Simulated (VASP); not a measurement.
**ZrS2: single point with PBE+D3(BJ)**

System: ZrS2, a slab with vacuum.

```
CELL_PARAMETERS angstrom
3.60100 0.00000 0.00000
-1.80050 3.11856 0.00000
0.00000 0.00000 32.00000
ATOMIC_POSITIONS crystal
Zr 0.00000 0.00000 0.50000
S 0.33333 0.66667 0.55137
S 0.33333 0.66667 0.44862
```

| Property | Result |
| --- | --- |
| Program | VASP 6.6.1 |
| Task | single point |
| Functional | PBE |
| Dispersion | D3(BJ) |
| Potentials or basis | VASP PAW PBE potentials, release 64 (Zr_sv, S) |
| Cutoff | 400 eV |
| k mesh | 9 × 9 × 1 |
| Occupations | gaussian, width 0.02 eV |
| Spin | no spin polarisation |
| Dipole correction | yes |
| Further INCAR settings | ALGO = Normal; EDIFF = 1e-06; NBANDS = 19; NELMDL = -8 |

```
Largest force              : 1.123 eV/Å
Band gap on the k mesh     : 1.08 eV (least direct gap 1.33 eV)
Dispersion energy per atom : -0.242 eV
```

Forces in eV/Å, atoms in the order of the input:
```
Zr   0.000  0.000  0.000
S    0.000  0.000 -1.123
S    0.000  0.000  1.123
```

Levels at points of the mesh, in eV from the valence-band top:
```
           k point  band 9  band 10  band 11  band 12  band 13  band 14  band 15  band 16
(0.00, 0.00, 0.00)   -1.17    -0.33    -0.33    -0.31     2.30     3.71     3.71     3.76
```

Wall time 44 s on 1 thread of Intel(R) Xeon(R) 6975P-C (Granite Rapids), on a shared host, peak memory 0.35 GiB.
